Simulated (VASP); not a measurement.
# Zr3Si2F (P-4m2) in VASP: notebook

Runs on Zr3Si2F. Level: PBE. Tasks: single point, relaxation of cell and atoms.

Program: VASP 6.6.1. These are calculated values, not measurements. Logs are shortened: lines on timing, memory, paths and dates and some standing lists are left out, and cuts for length are marked.

## 1. The cell of the first run

The structure is tetragonal, space group P-4m2 (No. 115). The conventional cell has a = 3.492 Å, b = 3.492 Å, c = 8.220 Å, α = 90.00°, β = 90.00°, γ = 90.00°. Within 2.8 Å of Zr (site symmetry 2mm) lie 2 Si at 2.14 Å. Within 2.8 Å of Zr (site symmetry -4m2) lie 4 Si at 2.11 Å. Within 2.8 Å of Si (site symmetry 2mm) lie 4 Zr at 2.11 to 2.14 Å. F (site symmetry -4m2) has 8 Zr at 3.00 Å and 4 Si at 3.41 Å and 4 F at 3.49 Å within 3.9 Å.

The cell was generated, and may not be a known phase.

## 2. Single point, PBE

Input file INCAR:

```
SYSTEM = Zr3Si2F
PREC = Accurate
ENCUT = 520
EDIFF = 1E-6
ISMEAR = 0
SIGMA = 0.1
LREAL = .False.
LASPH = .True.
NELM = 80
ALGO = Normal
ISIF = 2
LWAVE = .False.
LCHARG = .False.
GGA = PE
NBANDS = 34
```

Input file KPOINTS:

```
Automatic mesh
0
Gamma
  6 6 2
  0 0 0
```

Input file POSCAR:

```
Zr3Si2F
1.0
    3.4924723000      0.0000000000      0.0000000000
    0.0000000000      3.4924723000      0.0000000000
    0.0000000000      0.0000000000      8.2200350400
Zr Si F
3 2 1
Direct
    0.0000000000      0.0000000000      0.2933384500
    0.0000000000      0.0000000000      0.7066615500
    0.5000000000      0.5000000000      0.0000000000
    0.5000000000      0.0000000000      0.1433060500
    0.0000000000      0.5000000000      0.8566939500
    0.5000000000      0.5000000000      0.5000000000
```

Potentials or basis: VASP PAW PBE potentials, release 64 (Zr_sv, Si, F).

Run with:

```bash
cat potpaw_PBE.64/Zr_sv/POTCAR potpaw_PBE.64/Si/POTCAR potpaw_PBE.64/F/POTCAR > POTCAR
mpirun -np 1 vasp_std > vasp.out
```

OUTCAR:

```text
SYSTEM = Zr3Si2F
   PREC = Accurate
   ENCUT = 520
   EDIFF = 1E-6
   ISMEAR = 0
   LREAL = .False.
   LASPH = .True.
   NELM = 80
   ISIF = 2
   GGA = PE

 ion  position               nearest neighbor table
   1  0.000  0.000  0.293-   4 2.14   4 2.14   2 3.40   3 3.45   3 3.45   3 3.45   3 3.45
   2  0.000  0.000  0.707-   5 2.14   5 2.14   1 3.40   3 3.45   3 3.45   3 3.45   3 3.45
   3  0.500  0.500  0.000-   4 2.11   5 2.11   4 2.11   5 2.11   1 3.45   2 3.45   1 3.45   1 3.45
                             2 3.45   2 3.45   1 3.45   2 3.45
   4  0.500  0.000  0.143-   3 2.11   3 2.11   1 2.14   1 2.14
   5  0.000  0.500  0.857-   3 2.11   3 2.11   2 2.14   2 2.14
   6  0.500  0.500  0.500-

  LATTYP: Found a simple tetragonal cell.
 ALAT       =     3.4924723000
 C/A-ratio  =     2.3536435894

  Lattice vectors:

 A1 = (   3.4924723000,   0.0000000000,   0.0000000000)
 A2 = (   0.0000000000,   3.4924723000,   0.0000000000)
 A3 = (   0.0000000000,   0.0000000000,   8.2200350400)

Analysis of symmetry for initial positions (statically):
=====================================================================
 Subroutine PRICEL returns:
 Original cell was already a primitive cell.

 Routine SETGRP: Setting up the symmetry group for a
 simple tetragonal supercell.

 Subroutine GETGRP returns: Found  8 space group operations
 (whereof  8 operations were pure point group operations)
 out of a pool of 16 trial point group operations.

The static configuration has the point symmetry D_2d.

Analysis of symmetry for dynamics (positions and initial velocities):
=====================================================================
 Subroutine PRICEL returns:
 Original cell was already a primitive cell.

 Routine SETGRP: Setting up the symmetry group for a
 simple tetragonal supercell.

 Subroutine GETGRP returns: Found  8 space group operations
 (whereof  8 operations were pure point group operations)
 out of a pool of 16 trial point group operations.

The dynamic configuration has the point symmetry D_2d.

 Subroutine INISYM returns: Found  8 space group operations
 (whereof  8 operations are pure point group operations),
 and found     1 'primitive' translations

----------------------------------------------------------------------------------------

                                     Primitive cell

  volume of cell :     100.2627

  direct lattice vectors                    reciprocal lattice vectors
[... 92 lines left out ...]
   EDIFFG = 0.1E-04   stopping-criterion for IOM
   NSW    =      0    number of steps for IOM
   IBRION =     -1    ionic relax: 0-MD 1-quasi-New 2-CG
   NFREE  =      0    steps in history (QN), initial steepest desc. (CG)
   ISIF   =      2    stress and relaxation
   ISYM   =      2    0-nonsym 1-usesym 2-fastsym
   POTIM  = 0.5000    time-step for ionic-motion
   TEBEG  =    0.0;   TEEND  =   0.0 temperature during run
   PSTRESS=    0.0 pullay stress
   NELECT =      51.0000    total number of electrons
   NUPDOWN=      -1.0000    fix difference up-down
   EMIN   =  10.00;   EMAX   =-10.00  energy-range for DOS
   EFERMI =   0.00;   METHOD = LEGACY
   ISMEAR =     0;   SIGMA  =   0.10  broadening in eV -4-tet -1-fermi 0-gaus
   EFERMI_NEDOS =   21; number of points for ismear=-14 and -15
   IALGO  =     38    algorithm
   IMIX   =      4    mixing-type and parameters
     AMIX     =   0.40;   BMIX     =  1.00
     AMIX_MAG =   1.60;   BMIX_MAG =  1.00
  volume/ion in A,a.u.               =      16.71       112.77
  Fermi-wavevector in a.u.,A,eV,Ry     =   1.306828  2.469546 23.236013  1.707799
  Thomas-Fermi vector in A             =   2.437604
   LORBIT       =      0    0 simple, 1 ext, 2 COOP (PROOUT), +10 PAW based schemes
   GGA     = PE    functional components
   LHFCALC =     F    Hartree Fock is set to
   AEXX    =    0.0000 exact exchange contribution
   IVDW    =     0    specifies the selected vdW correction
   LEPSILON=     F    determine dielectric tensor
   LRPA    =     F    only Hartree local field effects (RPA)
 non-spin polarized calculation
 Gauss-broadening in eV      SIGMA  =   0.10
  energy-cutoff  :      520.00
  volume of cell :      100.26
 maximum number of plane-waves:      2742
 NGX is ok and might be reduce to    28

 number of electron      51.0000009 magnetization

 Free energy of the ion-electron system (eV)
  ---------------------------------------------------
  ext. energy  EPLUGINS =         0.00000000
  ---------------------------------------------------
  free energy    TOTEN  =       -27.42587725 eV

  energy without entropy =      -27.40886774  energy(sigma->0) =      -27.41737250

 E-fermi :   8.8249     XC(G=0): -10.9738

 val. band max:        8.7951810775   @ k =   0.1667   0.0000   0.5000
 cond. band min:       8.8482129942   @ k =   0.1667   0.1667   0.5000
 fundamental gap:      0.0530319167
 Fermi energy:         8.8248887396

 k-point     1 :       0.0000    0.0000    0.0000
  band No.  band energies     occupation
      1     -39.8252      2.00000
      2     -39.8124      2.00000
      3     -38.7218      2.00000
      4     -18.2810      2.00000
      5     -18.1710      2.00000
      6     -18.0547      2.00000
[... 729 lines left out ...]
     33      12.1626      0.00000
     34      12.2081      0.00000

------------------------ aborting loop because EDIFF is reached ----------------------------------------

  FORCE on cell =-STRESS in cart. coord.  units (eV):
  Direction    XX          YY          ZZ          XY          YZ          ZX
  --------------------------------------------------------------------------------------
  -------------------------------------------------------------------------------------
  Total       38.9485997     38.9485997     38.4532340      0.0000000     -0.0000000      0.0000000
  in kB      622.3903084    622.3903084    614.4744695      0.0000000     -0.0000000      0.0000000
  external PRESSURE =     619.7516955 kB  Pullay stress =       0.0000000 kB

 VOLUME and BASIS-vectors are now :
 -----------------------------------------------------------------------------
  energy-cutoff  :      520.00
  volume of cell :      100.26
      direct lattice vectors                 reciprocal lattice vectors
     3.492472300  0.000000000  0.000000000     0.286330116  0.000000000  0.000000000
     0.000000000  3.492472300  0.000000000     0.000000000  0.286330116  0.000000000
     0.000000000  0.000000000  8.220035040     0.000000000  0.000000000  0.121653983

 POSITION                                       TOTAL-FORCE (eV/Angst)
 -----------------------------------------------------------------------------------
      0.00000      0.00000      2.41125         0.000000     -0.000000      7.236093
      0.00000      0.00000      5.80878         0.000000     -0.000000     -7.236093
      1.74624      1.74624      0.00000         0.000000      0.000000      0.000000
      1.74624      0.00000      1.17798         0.000000     -0.000000      1.167556
      0.00000      1.74624      7.04205         0.000000     -0.000000     -1.167556
      1.74624      1.74624      4.11002        -0.000000      0.000000      0.000000
 -----------------------------------------------------------------------------------
    total drift:                                0.000000      0.000000      0.000000

  FREE ENERGIE OF THE ION-ELECTRON SYSTEM (eV)
  ---------------------------------------------------
  free  energy   TOTEN  =       -27.4258772529 eV

  energy  without entropy=      -27.4088677406  energy(sigma->0) =      -27.41737250
```

OSZICAR:

```text
N       E                     dE             d eps       ncg     rms          rms(c)
DAV:   1     0.479109481069E+03    0.47911E+03   -0.26677E+04  1360   0.146E+03
DAV:   2     0.365554525234E+01   -0.47545E+03   -0.45910E+03  1578   0.417E+02
DAV:   3    -0.328515833218E+02   -0.36507E+02   -0.35958E+02  2304   0.928E+01
DAV:   4    -0.354653471408E+02   -0.26138E+01   -0.25978E+01  1936   0.219E+01
DAV:   5    -0.355951277663E+02   -0.12978E+00   -0.12974E+00  2018   0.404E+00    0.452E+01
DAV:   6    -0.288124172308E+02    0.67827E+01   -0.42875E+01  1612   0.264E+01    0.172E+01
DAV:   7    -0.283539935027E+02    0.45842E+00   -0.15269E+01  1566   0.172E+01    0.106E+01
DAV:   8    -0.274206625336E+02    0.93333E+00   -0.48517E+00  1908   0.913E+00    0.363E+00
DAV:   9    -0.274259716269E+02   -0.53091E-02   -0.32989E-01  1816   0.284E+00    0.120E+00
DAV:  10    -0.274261128616E+02   -0.14123E-03   -0.28990E-02  1836   0.909E-01    0.465E-01
DAV:  11    -0.274258962083E+02    0.21665E-03   -0.47415E-03  1750   0.404E-01    0.206E-01
DAV:  12    -0.274258906369E+02    0.55714E-05   -0.10947E-03  1688   0.206E-01    0.708E-02
DAV:  13    -0.274258784466E+02    0.12190E-04   -0.50966E-05  1782   0.433E-02    0.245E-02
DAV:  14    -0.274258776418E+02    0.80474E-06   -0.16869E-05  1636   0.251E-02    0.809E-03
DAV:  15    -0.274258772529E+02    0.38896E-06   -0.12483E-06  1118   0.662E-03
   1 F= -.27425877E+02 E0= -.27417372E+02  d E =-.170095E-01
```

It took 38 s on 1 thread of Intel Xeon 6975P-C (Granite Rapids), shared host; peak memory 0.24 GiB.

What came out:

| Property | Result |
| --- | --- |
| Free energy | -27.4259 eV |
| Pressure | 62.0 GPa |
| Largest force | 7.236 eV/Å |
| Band gap on the k mesh | zero (an odd number of electrons rules out a gap without spin polarisation) |

Forces in eV/Å, atoms in the order of the input:
```
Zr   0.000  0.000  7.236
Zr   0.000  0.000 -7.236
Zr   0.000  0.000  0.000
Si   0.000  0.000  1.168
Si   0.000  0.000 -1.168
F    0.000  0.000  0.000
```

Stress tensor (GPa, compression positive):
```
62.24  0.00  0.00
 0.00 62.24  0.00
 0.00  0.00 61.45
```

Levels at points of the mesh, in eV from the Fermi level:
```csv
k point,band 22,band 23,band 24,band 25,band 26,band 27,band 28,band 29
"(0.00, 0.00, 0.00)",-2.18,-1.43,-1.32,-0.68,-0.68,-0.30,0.29,1.14
"(0.50, 0.00, 0.00)",-2.32,-2.05,-1.78,-0.34,0.35,0.98,1.02,1.55
"(0.50, 0.50, 0.00)",-1.24,-1.24,-0.24,1.05,1.33,1.33,2.12,2.49
"(0.00, 0.00, 0.50)",-2.21,-1.58,-1.39,-0.57,-0.57,-0.54,1.05,1.48
"(0.50, 0.00, 0.50)",-2.47,-2.01,-1.74,-0.39,0.49,0.69,0.83,1.18
"(0.50, 0.50, 0.50)",-1.23,-1.21,-1.21,1.24,1.24,2.05,2.17,2.35
```

Caveat: the k points lie up to 0.38 Å⁻¹ apart, too coarse for converged energies and pressures of a metal; an odd number of electrons without spin polarisation forces a metal; a magnetic or distorted state may lie lower.

(Continued in part 2 of 2.)

The gap in the log of VASP goes by the Fermi energy; the results here count the filled bands.